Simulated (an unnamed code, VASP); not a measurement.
# One calculation of Zn12O, two programs

```
Zn O
1.0
     5.32000    0.00000    0.00000
    -3.99000    6.91088    0.00000
     0.00000    0.00000    4.93696
Zn O
12 1
Direct
  0.99756 0.01142 0.01961
  0.18333 0.21584 0.45814
  0.97490 0.33895 0.05252
  0.13365 0.51127 0.59890
  0.98217 0.68435 0.93895
  0.17796 0.88034 0.45734
  0.48741 0.01222 0.98191
  0.65616 0.20364 0.49839
  0.48242 0.34691 0.93453
  0.72063 0.53408 0.41307
  0.48065 0.67945 0.01428
  0.71742 0.91872 0.57417
  0.49592 0.66761 0.41246
```

Alike in both runs: functional PBEsol; k mesh 5 × 3 × 4; occupations gaussian, width 0.15 eV; no spin polarisation.

The unnamed code relaxed the structure, and its values are those at the end. VASP's run is a single point on that final structure, the one shown.

|  | VASP | unnamed code |
| --- | --- | --- |
| version | VASP 6.6.1 | unnamed code |
| potentials or method | VASP PAW PBE potentials, release 64 (Zn, O) | scalar-relativistic, plane waves, PAW |
| plane-wave cutoff (eV) | 520 | 420 |
| valence electrons in the cell | 150 | 150 |

|  | VASP | unnamed code | unnamed code less VASP |
| --- | --- | --- | --- |
| rms of the force components (eV/Å) | 0.019 | 0.010 | -0.0091 |

VASP's potentials were made for PBE, not for PBEsol. The functional is the same, so the differences come from potentials, cutoffs and numerics.

Cost of the runs:

- unnamed code: 75 s of wall time on 4 threads of an Intel Xeon Platinum 8581C (Emerald Rapids), started by `dft run input.yaml --threads 4 --pin off --max-ram 10240MiB --backend cpu --events-out ev --progress --plain --runs-dir out`.

Each time is that of a single run on a shared host, so it is rough. The unnamed code's time covers its whole relaxation, of 9 steps. The unnamed code was a development build. These times show the scale of the cost.
